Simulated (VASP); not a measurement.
# CoSi (P2_13) in VASP: notebook

The runs below take CoSi through single point, relaxation of cell and atoms, with PBEsol.

Everything below comes from runs of VASP 6.6.1. Logs are shortened: lines on timing, memory, paths and dates and some standing lists are left out, and cuts for length are marked.

### Step 1. The cell of the first run

It takes space group P2_13 (No. 198, cubic). Conventional cell: a = 4.386 Å, b = 4.386 Å, c = 4.386 Å, α = 90.00°, β = 90.00°, γ = 90.00°. Within 3.0 Å of Co (site symmetry 3) lie 7 Si at 2.30 to 2.40 Å and 6 Co at 2.70 Å. Within 3.0 Å of Si (site symmetry 3) lie 7 Co at 2.30 to 2.40 Å and 6 Si at 2.71 Å.

### Step 2. Single point, PBEsol

Input file INCAR:

```
SYSTEM = CoSi
PREC = Accurate
ENCUT = 520
EDIFF = 1E-7
ISMEAR = -1
SIGMA = 0.05
LREAL = .False.
LASPH = .True.
NELM = 100
ALGO = Normal
ISIF = 2
LWAVE = .False.
LCHARG = .False.
GGA = PS
NBANDS = 36
```

Input file KPOINTS:

```
regular mesh
0
Gamma
  8 8 8
  0 0 0
```

Input file POSCAR:

```
CoSi
1.0
    4.3857349159      0.0000000000      0.0000000000
    0.0000000000      4.3857349159      0.0000000000
    0.0000000000      0.0000000000      4.3857349159
Co Si
4 4
Direct
    0.1456333982      0.1456333982      0.1456333982
    0.6456333982      0.3543666018      0.8543666018
    0.8543666018      0.6456333982      0.3543666018
    0.3543666018      0.8543666018      0.6456333982
    0.8432858821      0.8432858821      0.8432858821
    1.3432858821     -0.3432858821      0.1567141179
    0.1567141179      1.3432858821     -0.3432858821
   -0.3432858821      0.1567141179      1.3432858821
```

Potentials or basis: VASP PAW PBE potentials, release 64 (Co, Si).

On the command line:

```bash
cat potpaw_PBE.64/Co/POTCAR potpaw_PBE.64/Si/POTCAR > POTCAR
mpirun -np 1 vasp_std > vasp.out
```

OUTCAR:

```text
SYSTEM = CoSi
   PREC = Accurate
   ENCUT = 520
   EDIFF = 1E-7
   ISMEAR = -1
   LREAL = .False.
   LASPH = .True.
   NELM = 100
   ISIF = 2
   GGA = PS

 ion  position               nearest neighbor table
   1  0.146  0.146  0.146-   5 2.30   6 2.31   7 2.31   8 2.31   6 2.40   7 2.40   8 2.40   3 2.70
                             4 2.70   2 2.70   4 2.70   3 2.70   2 2.70
   2  0.646  0.354  0.854-   6 2.30   5 2.31   7 2.31   8 2.31   7 2.40   8 2.40   5 2.40   1 2.70
                             3 2.70   3 2.70   4 2.70   4 2.70   1 2.70
   3  0.854  0.646  0.354-   7 2.30   6 2.31   5 2.31   8 2.31   8 2.40   5 2.40   6 2.40   1 2.70
                             2 2.70   2 2.70   1 2.70   4 2.70   4 2.70
   4  0.354  0.854  0.646-   8 2.30   6 2.31   7 2.31   5 2.31   6 2.40   7 2.40   5 2.40   1 2.70
                             1 2.70   2 2.70   2 2.70   3 2.70   3 2.70
   5  0.843  0.843  0.843-   1 2.30   2 2.31   3 2.31   4 2.31   2 2.40   3 2.40   4 2.40   6 2.71
                             7 2.71   8 2.71   8 2.71   7 2.71   6 2.71
   6  0.343  0.657  0.157-   2 2.30   1 2.31   3 2.31   4 2.31   3 2.40   4 2.40   1 2.40   8 2.71
                             5 2.71   7 2.71   7 2.71   8 2.71   5 2.71
   7  0.157  0.343  0.657-   3 2.30   2 2.31   1 2.31   4 2.31   4 2.40   1 2.40   2 2.40   8 2.71
                             5 2.71   6 2.71   5 2.71   6 2.71   8 2.71
   8  0.657  0.157  0.343-   4 2.30   2 2.31   3 2.31   1 2.31   2 2.40   3 2.40   1 2.40   7 2.71
                             5 2.71   5 2.71   6 2.71   6 2.71   7 2.71

  LATTYP: Found a simple cubic cell.
 ALAT       =     4.3857349159

  Lattice vectors:

 A1 = (   4.3857349159,   0.0000000000,   0.0000000000)
 A2 = (   0.0000000000,   4.3857349159,   0.0000000000)
 A3 = (   0.0000000000,   0.0000000000,   4.3857349159)

Analysis of symmetry for initial positions (statically):
=====================================================================
 Subroutine PRICEL returns:
 Original cell was already a primitive cell.

 Routine SETGRP: Setting up the symmetry group for a
 simple cubic supercell.

 Subroutine GETGRP returns: Found 12 space group operations
 (whereof  3 operations were pure point group operations)
 out of a pool of 48 trial point group operations.

The static configuration has the point symmetry C_3 .
 The point group associated with its full space group is T   .

Analysis of symmetry for dynamics (positions and initial velocities):
=====================================================================
 Subroutine PRICEL returns:
 Original cell was already a primitive cell.

 Routine SETGRP: Setting up the symmetry group for a
 simple cubic supercell.

 Subroutine GETGRP returns: Found 12 space group operations
 (whereof  3 operations were pure point group operations)
 out of a pool of 48 trial point group operations.

The dynamic configuration has the point symmetry C_3 .
 The point group associated with its full space group is T   .

 Subroutine INISYM returns: Found 12 space group operations
 (whereof  3 operations are pure point group operations),
 and found     1 'primitive' translations

----------------------------------------------------------------------------------------

                                     Primitive cell

  volume of cell :      84.3582

  direct lattice vectors                    reciprocal lattice vectors
     4.385734916  0.000000000  0.000000000     0.228011957  0.000000000  0.000000000
     0.000000000  4.385734916  0.000000000     0.000000000  0.228011957  0.000000000
     0.000000000  0.000000000  4.385734916     0.000000000  0.000000000  0.228011957

  length of vectors
     4.385734916  4.385734916  4.385734916     0.228011957  0.228011957  0.228011957

  position of ions in fractional coordinates (direct lattice)
     0.145633398  0.145633398  0.145633398
     0.645633398  0.354366602  0.854366602
     0.854366602  0.645633398  0.354366602
     0.354366602  0.854366602  0.645633398
     0.843285882  0.843285882  0.843285882
     0.343285882  0.656714118  0.156714118
     0.156714118  0.343285882  0.656714118
     0.656714118  0.156714118  0.343285882

  ion indices of the primitive-cell ions
   primitive index   ion index
                 1           1
                 2           2
                 3           3
                 4           4
                 5           5
                 6           6
                 7           7
                 8           8

----------------------------------------------------------------------------------------

 KPOINTS: regular mesh

Automatic generation of k-mesh.
 Grid dimensions read from file:
 generate k-points for:    8    8    8

 Generating k-lattice:

  Cartesian coordinates                     Fractional coordinates (reciprocal lattice)
     0.028501495  0.000000000  0.000000000     0.125000000  0.000000000  0.000000000
     0.000000000  0.028501495  0.000000000     0.000000000  0.125000000  0.000000000
     0.000000000  0.000000000  0.028501495     0.000000000  0.000000000  0.125000000

  Length of vectors
     0.028501495  0.028501495  0.028501495

  Shift w.r.t. Gamma in fractional coordinates (k-lattice)
     0.000000000  0.000000000  0.000000000

 Subroutine IBZKPT returns following result:
 ===========================================

 Found     45 irreducible k-points:

 Following reciprocal coordinates:
            Coordinates               Weight
  0.000000  0.000000  0.000000      1.000000
  0.125000  0.000000  0.000000      6.000000
  0.250000  0.000000  0.000000      6.000000
  0.375000  0.000000  0.000000      6.000000
  0.500000  0.000000  0.000000      3.000000
  0.125000  0.125000  0.000000     12.000000
[... 16 lines left out ...]
  0.250000  0.125000  0.125000     24.000000
  0.375000  0.125000  0.125000     24.000000
 [... further k-points ...]
   k-points           NKPTS =     45   k-points in BZ     NKDIM =     45   number of bands    NBANDS=     36
   number of dos      NEDOS =    301   number of ions     NIONS =      8
   total plane-waves  NPLWV =  46656
   dimension x,y,z NGX =    36 NGY =   36 NGZ =   36
   dimension x,y,z NGXF=    72 NGYF=   72 NGZF=   72
   ions per type =               4   4
   NGX,Y,Z   is equivalent  to a cutoff of  13.65, 13.65, 13.65 a.u.
   NGXF,Y,Z  is equivalent  to a cutoff of  27.29, 27.29, 27.29 a.u.
 SYSTEM =  CoSi
   PREC   = accura    normal or accurate (medium, high low for compatibility)
   ISTART =      0    job   : 0-new  1-cont  2-samecut
   ICHARG =      2    charge: 1-file 2-atom 10-const
   ISPIN  =      1    spin polarized calculation?
   LNONCOLLINEAR =      F non collinear calculations
   LSORBIT =      F    spin-orbit coupling
   LASPH  =      T    aspherical Exc in radial PAW
   ENCUT  =  520.0 eV  38.22 Ry    6.18 a.u.   8.15  8.15  8.15*2*pi/ulx,y,z
   NELM   =    100;   NELMIN=  2; NELMDL= -5     # of ELM steps
   EDIFF  = 0.1E-06   stopping-criterion for ELM
   LREAL  =      F    real-space projection
   EDIFFG = 0.1E-05   stopping-criterion for IOM
   NSW    =      0    number of steps for IOM
   IBRION =     -1    ionic relax: 0-MD 1-quasi-New 2-CG
   NFREE  =      0    steps in history (QN), initial steepest desc. (CG)
   ISIF   =      2    stress and relaxation
   ISYM   =      2    0-nonsym 1-usesym 2-fastsym
   POTIM  = 0.5000    time-step for ionic-motion
   TEBEG  =    0.0;   TEEND  =   0.0 temperature during run
   PSTRESS=    0.0 pullay stress
   NELECT =      52.0000    total number of electrons
   NUPDOWN=      -1.0000    fix difference up-down
   EMIN   =  10.00;   EMAX   =-10.00  energy-range for DOS
   EFERMI =   0.00;   METHOD = LEGACY
   ISMEAR =    -1;   SIGMA  =   0.05  broadening in eV -4-tet -1-fermi 0-gaus
   EFERMI_NEDOS =   21; number of points for ismear=-14 and -15
   IALGO  =     38    algorithm
   IMIX   =      4    mixing-type and parameters
     AMIX     =   0.40;   BMIX     =  1.00
     AMIX_MAG =   1.60;   BMIX_MAG =  1.00
  volume/ion in A,a.u.               =      10.54        71.16
  Fermi-wavevector in a.u.,A,eV,Ry     =   1.393264  2.632888 26.411438  1.941186
  Thomas-Fermi vector in A             =   2.516927
   LORBIT       =      0    0 simple, 1 ext, 2 COOP (PROOUT), +10 PAW based schemes
   GGA     = PS    functional components
   LHFCALC =     F    Hartree Fock is set to
   AEXX    =    0.0000 exact exchange contribution
   IVDW    =     0    specifies the selected vdW correction
   LEPSILON=     F    determine dielectric tensor
   LRPA    =     F    only Hartree local field effects (RPA)
 non-spin polarized calculation
  energy-cutoff  :      520.00
  volume of cell :       84.36
 maximum number of plane-waves:      2301
 NGX is ok and might be reduce to    36

 number of electron      51.9999988 magnetization

 Free energy of the ion-electron system (eV)
  ---------------------------------------------------
  ext. energy  EPLUGINS =         0.00000000
  ---------------------------------------------------
  free energy    TOTEN  =       -59.82962271 eV

  energy without entropy =      -59.81689084  energy(sigma->0) =      -59.82325677

 E-fermi :  12.5003     XC(G=0): -13.1296

 val. band max:       12.4691867327   @ k =   0.5000   0.5000   0.3750
 cond. band min:      12.6139896730   @ k =   0.3750   0.3750   0.3750
 fundamental gap:      0.1448029403
 Fermi energy:        12.5002778384

 k-point     1 :       0.0000    0.0000    0.0000
  band No.  band energies     occupation
      1      -1.4545      2.00000
      2       4.1589      2.00000
      3       4.1589      2.00000
      4       4.1589      2.00000
      5       6.8354      2.00000
      6       6.8354      2.00000
[... 28 lines left out ...]
     35      16.1732      0.00000
     36      17.4113      0.00000

 k-point     2 :       0.1250    0.0000    0.0000
  band No.  band energies     occupation
      1      -1.3352      2.00000
      2       3.3543      2.00000
      3       4.2335      2.00000
      4       4.7355      2.00000
      5       6.3939      2.00000
      6       6.9065      2.00000
[... 28 lines left out ...]
     35      16.6220      0.00000
     36      17.8972      0.00000

 k-point     3 :       0.2500    0.0000    0.0000
  band No.  band energies     occupation
      1      -0.9808      2.00000
      2       2.3534      2.00000
      3       4.4515      2.00000
      4       5.1999      2.00000
      5       6.1846      2.00000
      6       7.0608      2.00000
[... 28 lines left out ...]
     35      17.2885      0.00000
     36      18.0166      0.00000

 k-point     4 :       0.3750    0.0000    0.0000
  band No.  band energies     occupation
      1      -0.4029      2.00000
      2       1.3188      2.00000
      3       4.7918      2.00000
      4       5.4614      2.00000
      5       6.1650      2.00000
      6       7.0040      2.00000
[... 28 lines left out ...]
     35      17.3851      0.00000
     36      18.2196      0.00000

 k-point     5 :       0.5000    0.0000    0.0000
  band No.  band energies     occupation
      1       0.3766      2.00000
      2       0.3766      2.00000
      3       5.1979      2.00000
      4       5.1979      2.00000
      5       6.5614      2.00000
      6       6.5614      2.00000
[... 655 lines left out ...]
 k-point    22 :       0.1250    0.1250    0.1250
  band No.  band energies     occupation
      1      -1.0982      2.00000
      2       3.1095      2.00000
      3       3.7672      2.00000
      4       4.9630      2.00000
      5       6.3902      2.00000
      6       7.0927      2.00000
[... 28 lines left out ...]
     35      17.3568      0.00000
     36      17.4257      0.00000

 k-point    23 :       0.2500    0.1250    0.1250
  band No.  band energies     occupation
      1      -0.7474      2.00000
      2       2.4629      2.00000
      3       3.8137      2.00000
      4       5.0835      2.00000
      5       6.2451      2.00000
      6       6.9275      2.00000
[... 28 lines left out ...]
     35      17.1297      0.00000
     36      17.7088      0.00000

 k-point    24 :       0.3750    0.1250    0.1250
  band No.  band energies     occupation
      1      -0.1763      2.00000
      2       1.5070      2.00000
      3       4.1825      2.00000
      4       5.1498      2.00000
      5       5.9394      2.00000
      6       6.7000      2.00000
[... 28 lines left out ...]
     35      17.4193      0.00000
     36      18.3088      0.00000

 [... further k-points ...]

------------------------ aborting loop because EDIFF is reached ----------------------------------------

  FORCE on cell =-STRESS in cart. coord.  units (eV):
  Direction    XX          YY          ZZ          XY          YZ          ZX
  --------------------------------------------------------------------------------------
  -------------------------------------------------------------------------------------
  Total        0.1116811      0.1116811      0.1116811      0.0000000     -0.0000000      0.0000000
  in kB        2.1211101      2.1211101      2.1211101      0.0000000     -0.0000000      0.0000000
  external PRESSURE =       2.1211101 kB  Pullay stress =       0.0000000 kB

 VOLUME and BASIS-vectors are now :
 -----------------------------------------------------------------------------
  energy-cutoff  :      520.00
  volume of cell :       84.36
      direct lattice vectors                 reciprocal lattice vectors
     4.385734916  0.000000000  0.000000000     0.228011957  0.000000000  0.000000000
     0.000000000  4.385734916  0.000000000     0.000000000  0.228011957  0.000000000
     0.000000000  0.000000000  4.385734916     0.000000000  0.000000000  0.228011957

 POSITION                                       TOTAL-FORCE (eV/Angst)
 -----------------------------------------------------------------------------------
      0.63871      0.63871      0.63871         0.004670      0.004670      0.004670
      2.83158      1.55416      3.74703         0.004670     -0.004670     -0.004670
      3.74703      2.83158      1.55416        -0.004670      0.004670     -0.004670
      1.55416      3.74703      2.83158        -0.004670     -0.004670      0.004670
      3.69843      3.69843      3.69843         0.002105      0.002105      0.002105
      1.50556      2.88017      0.68731         0.002105     -0.002105     -0.002105
      0.68731      1.50556      2.88017        -0.002105      0.002105     -0.002105
      2.88017      0.68731      1.50556        -0.002105     -0.002105      0.002105
 -----------------------------------------------------------------------------------
    total drift:                                0.000000      0.000000      0.000000

  FREE ENERGIE OF THE ION-ELECTRON SYSTEM (eV)
  ---------------------------------------------------
  free  energy   TOTEN  =       -59.8296227062 eV

  energy  without entropy=      -59.8168908353  energy(sigma->0) =      -59.82325677
```

It took 68 s on 1 thread of Intel Xeon 6975P-C (Granite Rapids), shared host; peak memory 0.26 GiB.

What came out:

* Free energy: -59.8296 eV
* Pressure: 0.2 GPa
* Largest force: 0.008 eV/Å
* Band gap on the k mesh: zero (bands 26 and 27 overlap by 0.23 eV)

Forces on the atoms (eV/Å):
```
Co   0.005  0.005  0.005
Co   0.005 -0.005 -0.005
Co  -0.005  0.005 -0.005
Co  -0.005 -0.005  0.005
Si   0.002  0.002  0.002
Si   0.002 -0.002 -0.002
Si  -0.002  0.002 -0.002
Si  -0.002 -0.002  0.002
```

Caveat: the PAW data sets were made with another functional, which shifts forces and pressure a little. Spin polarisation is off, so any magnetic state and its effect on volume and gap are missing.

### Step 3. Relaxation of cell and atoms, PBEsol

This run uses another cell than the first one, of 10.98 Å³/atom.

Input file INCAR:

```
SYSTEM = CoSi
ALGO = Normal
EDIFF = 1E-7
EDIFFG = -0.003
ENCUT = 600
GGA = PS
IBRION = 2
ISIF = 3
ISMEAR = -1
LASPH = .True.
LCHARG = .False.
LREAL = .False.
LWAVE = .False.
NELM = 80
NSW = 80
PREC = Accurate
SIGMA = 0.05
```

Input file KPOINTS:

```
k-points
0
Gamma
  8 8 8
  0 0 0
```

Input file POSCAR:

```
CoSi
1.0
    4.4450000000      0.0000000000      0.0000000000
    0.0000000000      4.4450000000      0.0000000000
    0.0000000000      0.0000000000      4.4450000000
Co Si
4 4
Direct
    0.1440000000      0.1440000000      0.1440000000
    0.6440000000      0.3560000000      0.8560000000
    0.8560000000      0.6440000000      0.3560000000
    0.3560000000      0.8560000000      0.6440000000
    0.8430000000      0.8430000000      0.8430000000
    1.3430000000     -0.3430000000      0.1570000000
    0.1570000000      1.3430000000     -0.3430000000
   -0.3430000000      0.1570000000      1.3430000000
```

Potentials or basis: VASP PAW PBE potentials, release 64 (Co, Si).

On the command line:

```bash
cat potpaw_PBE.64/Co/POTCAR potpaw_PBE.64/Si/POTCAR > POTCAR
mpirun -np 1 vasp_std > vasp.out
```

Wall time 8.8 min (1 thread of Intel Xeon 6975P-C (Granite Rapids), shared host); peak memory 0.29 GiB.

It converged, with:

- Free energy: -59.8306 eV
- Relaxed volume: 10.55 Å³/atom
- Relaxed cell: a = 4.387 Å, b = 4.387 Å, c = 4.387 Å, α = 90.00°, β = 90.00°, γ = 90.00°
- Space group after relaxing (to 0.1 Å): P2_13 (No. 198)
- Energy gained by relaxing: 12.1 meV/atom
- Ionic steps: 14
- Pressure after relaxing: 0.0 GPa
- Band gap on the k mesh: zero (bands 26 and 27 overlap by 0.23 eV)

The path:
| step | energy change (eV) | largest force (eV/Å) | pressure (GPa) | volume (Å³) |
| --- | --- | --- | --- | --- |
| 1 | 0.0000 | 0.0284 | -8.71 | 87.82 |
| 2 | 0.0686 | 0.2454 | 13.49 | 80.46 |
| 3 | -0.0939 | 0.1078 | -0.09 | 84.53 |
| 4 | -0.0939 | 0.1098 | 0.09 | 84.47 |
| 5 | -0.0957 | 0.0711 | 0.14 | 84.43 |
| 6 | -0.0969 | 0.0118 | 0.19 | 84.37 |
| 7 | -0.0969 | 0.0082 | 0.14 | 84.36 |
| 8 | -0.0968 | 0.0030 | -0.25 | 84.49 |
| 9 | -0.0969 | 0.0063 | -0.01 | 84.41 |
| 10 | -0.0969 | 0.0062 | -0.01 | 84.41 |
| 11 | -0.0969 | 0.0059 | -0.03 | 84.42 |
| 12 | -0.0969 | 0.0061 | -0.05 | 84.42 |
| 13 | -0.0969 | 0.0061 | -0.03 | 84.41 |
| 14 | -0.0969 | 0.0010 | 0.01 | 84.41 |

Final structure:
```yaml
crystal:
  lattice:
    - [4.38664, 0.00000, 0.00000]
    - [0.00000, 4.38664, 0.00000]
    - [0.00000, 0.00000, 4.38664]
  atoms:
    - { symbol: Co, position: [0.14573, 0.14573, 0.14573] }
    - { symbol: Co, position: [0.64573, 0.35427, 0.85427] }
    - { symbol: Co, position: [0.85427, 0.64573, 0.35427] }
    - { symbol: Co, position: [0.35427, 0.85427, 0.64573] }
    - { symbol: Si, position: [0.84332, 0.84332, 0.84332] }
    - { symbol: Si, position: [0.34332, 0.65668, 0.15668] }
    - { symbol: Si, position: [0.15668, 0.34332, 0.65668] }
    - { symbol: Si, position: [0.65668, 0.15668, 0.34332] }
```

Levels at points of the mesh, in eV from the Fermi level:
| k point | band 23 | band 24 | band 25 | band 26 | band 27 | band 28 | band 29 | band 30 |
| --- | --- | --- | --- | --- | --- | --- | --- | --- |
| (0.00, 0.00, 0.00) | -0.84 | -0.84 | -0.03 | -0.03 | -0.03 | 2.62 | 2.62 | 2.62 |
| (0.50, 0.00, 0.00) | -0.70 | -0.70 | -0.53 | -0.53 | 1.02 | 1.02 | 1.57 | 1.57 |
| (0.50, 0.50, 0.00) | -1.07 | -1.07 | -0.07 | -0.07 | 0.60 | 0.60 | 2.10 | 2.10 |
| (0.50, 0.50, 0.50) | -1.31 | -1.31 | -0.26 | -0.26 | -0.26 | -0.26 | 5.60 | 5.60 |

Caveat: the PAW data sets were made with another functional, which shifts forces and pressure a little. Spin polarisation is off, so any magnetic state and its effect on volume and gap are missing.

The gap in the log of VASP goes by the Fermi energy; the results here count the filled bands.